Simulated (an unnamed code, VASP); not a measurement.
Two plane-wave programs on PbS

POSCAR

```
PbS
1.0
    0.0000000000      2.9052075019      2.9052075019
    2.9052075019      0.0000000000      2.9052075019
    2.9052075019      2.9052075019      0.0000000000
Pb S
1 1
Direct
    0.0000000000      0.0000000000      0.0000000000
    0.5000000000      0.5000000000      0.5000000000
```

Contents of INCAR.step1:

```
PREC = Accurate
ENCUT = 520
EDIFF = 1E-5
ISMEAR = -1
SIGMA = 0.05
LREAL = F
LASPH = T
NELM = 100
ALGO = Normal
ISIF = 2
LWAVE = T
GGA = PE
NBANDS = 17
```

File INCAR.step2:

```
PREC = Accurate
ENCUT = 520
EDIFF = 1E-7
ISMEAR = -1
SIGMA = 0.05
LREAL = F
LASPH = T
NELM = 100
ALGO = Normal
ISIF = 2
LWAVE = F
LCHARG = T
GGA = PS
LHFCALC = T
AEXX = 0.25
HFSCREEN = 0.207
PRECFOCK = Normal
LELF = T
LVHAR = T
ISTART = 1
NBANDS = 17
```

KPOINTS

```
regular mesh
0
Gamma
  4 4 4
```

The input input.yaml:

```yaml
crystal:
  lattice:
    - [0.0, 2.9052075019, 2.9052075019]
    - [2.9052075019, 0.0, 2.9052075019]
    - [2.9052075019, 2.9052075019, 0.0]
  atoms:
    - { symbol: Pb, position: [0.0, 0.0, 0.0] }
    - { symbol: S, position: [0.5, 0.5, 0.5] }
hamiltonian:
  xc:
    exchange: hjs_pbesol
    correlation: pbesol
    exx: { coeff: 0.25, omega: 0.207 }
  pseudopotentials: { kind: paw }
kpoints:
  mp_grid: { grid: [4, 4, 4] }
scf:
  occupations: { method: fermi_dirac, width: 0.05 }
output:
  forces: true
  stress: true
  eigenvalues: true
  write_density: true
  write_potential: true
  elf: true
  volumetric_format: npy
```

Alike in both runs: task single point; functional PBEsol-based screened hybrid with a share of 0.25 of exact exchange and HFSCREEN = 0.207; k mesh 4 × 4 × 4; occupations fermi-dirac, width 0.05 eV; no spin polarisation.

|  | VASP | unnamed code |
| --- | --- | --- |
| version | VASP 6.6.1 | unnamed code |
| potentials or method | VASP PAW PBE potentials, release 64 (Pb_d, S) | unnamed-code PAW |
| plane-wave cutoff (eV) | 520 | 420 |
| valence electrons in the cell | 20 | 20 |

|  | VASP | unnamed code | unnamed code less VASP |
| --- | --- | --- | --- |
| gap on the k mesh at the Fermi level (eV) | 0.42 | 0.41 | -0.006 |
| least direct gap on the mesh (eV) | 0.42 | 0.41 | -0.006 |
| pressure (GPa) | 3.2 | 3.3 | +0.08 |

VASP's potentials were made for PBE, not for PBEsol-based screened hybrid.

The k mesh is coarse, so the values compare programs but aren't converged. Neither program's run includes spin-orbit coupling.

Cost of the runs:

- unnamed code: 7.2 s of wall time on 2 threads of an Arm Neoverse V2, started by `dft run input.yaml --threads 2 --pin off --max-ram 5632MiB --backend cpu --events-out ev --progress --plain --runs-dir out`.

Each run was timed once on a host shared with other jobs, which can slow it. A run may also have computed things that aren't shown. The unnamed code was a development build. These times show the scale of the cost.
